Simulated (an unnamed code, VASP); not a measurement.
**One calculation of AlN, two programs**

```
Al N
1.0
     3.33057    0.00000    0.00000
    -1.66528    2.88435    0.00000
     0.00000    0.00000    4.16917
Al N
2 2
Direct
  0.33333 0.66667 0.75547
  0.66667 0.33333 0.25547
  0.33333 0.66667 0.23947
  0.66667 0.33333 0.73947
```

Change from the starting cell: mode 4 frozen in at -0.043 Å, equal normal strain along x, y and z +0.0167.

Alike in both runs: task single point; functional LDA; k mesh 9 × 9 × 6; occupations gaussian, width 0.05 eV; no spin polarisation.

```csv
,VASP,unnamed code
version,VASP 6.6.1,unnamed code
potentials or method,"VASP PAW LDA potentials, release 64 (Al, N), cutoff 520 eV","scalar-relativistic, plane waves, PAW"
valence electrons in the cell,16,16
```

The unnamed code gave:

| Item | Value |
| --- | --- |
| gap on the k mesh at the Fermi level (eV) | 3.27 |
| least direct gap on the mesh (eV) | 3.27 |
| pressure (GPa) | -9.8 |
| traceless stress, the component that is largest in VASP (GPa) | 2.35 |
| rms of the force components (eV/Å) | 0.068 |

Task: Estimate VASP's values.

Result: gap on the k mesh at the Fermi level (eV): 3.28; least direct gap on the mesh (eV): 3.28; pressure (GPa): -9.3; traceless stress, the component that is largest in VASP (GPa): 2.24; rms of the force components (eV/Å): 0.073.

LDA's correlation is that of Perdew and Zunger in VASP and of Perdew and Wang (1992) in the unnamed code. Atom by atom the forces differ by 0.005 eV/Å (rms over components).

Time and hardware:

- unnamed code: 1 s of wall time on 1 thread of an AMD EPYC 9R45 (Zen 5), started by `dft run input.yaml --threads 1 --pin off --max-ram 2048MiB --backend cpu --events-out ev --progress --plain --runs-dir out`.

Each time is that of a single run on a host shared with other jobs, which can slow it. A time includes anything else that the run computed. The unnamed code was a development build.
